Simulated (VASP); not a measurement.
A run of VASP 6.6.1:

INCAR

```
ALGO     = Normal         # electronic algorithm
EDIFF    = 1E-6           # SCF threshold, eV
ENCUT    = 520            # plane-wave cutoff, eV
GGA      = PE             # functional
ISIF     = 2              # what is computed and relaxed
ISMEAR   = -1             # smearing method
LASPH    = True           # aspherical terms in the spheres
LCHARG   = False          # write CHGCAR
LREAL    = False          # projectors in reciprocal space
LWAVE    = False          # write WAVECAR
NBANDS   = 29             # bands
NELM     = 80             # most SCF steps
PREC     = Accurate       # precision mode
SIGMA    = 0.05           # smearing width, eV
```

KPOINTS

```
k-points
0
Gamma
  4 4 4
```

File POSCAR:

```
Sr3Zn
1.0
    5.4799420000      0.0000000000      0.0000000000
    0.0000000000      5.4799420000      0.0000000000
    0.0000000000      0.0000000000      5.4799420000
Sr Zn
3 1
Direct
    0.4908758158      0.0000000000      0.5000000000
    0.5000000000      0.5000000000      0.0000000000
    0.0000000000      0.5000000000      0.5000000000
    0.0000000000      0.0000000000      0.0000000000
```

Potentials or basis: VASP PAW PBE potentials, release 64 (Sr_sv, Zn).

Launch:

```console
$ cat potpaw_PBE.64/Sr_sv/POTCAR potpaw_PBE.64/Zn/POTCAR > POTCAR
$ mpirun -np 1 vasp_std > vasp.out
```

Hardware: 1 thread of Intel(R) Xeon(R) Platinum 8259CL CPU @ 2.50GHz (Skylake/Cascade Lake) (shared host).

How long does it take, and how much memory?

Run time: 2.3 min on 1 thread of Intel(R) Xeon(R) Platinum 8259CL CPU @ 2.50GHz (Skylake/Cascade Lake), with other jobs on the host, peak memory 0.32 GiB. Counts: scf iterations 13, k points 27.
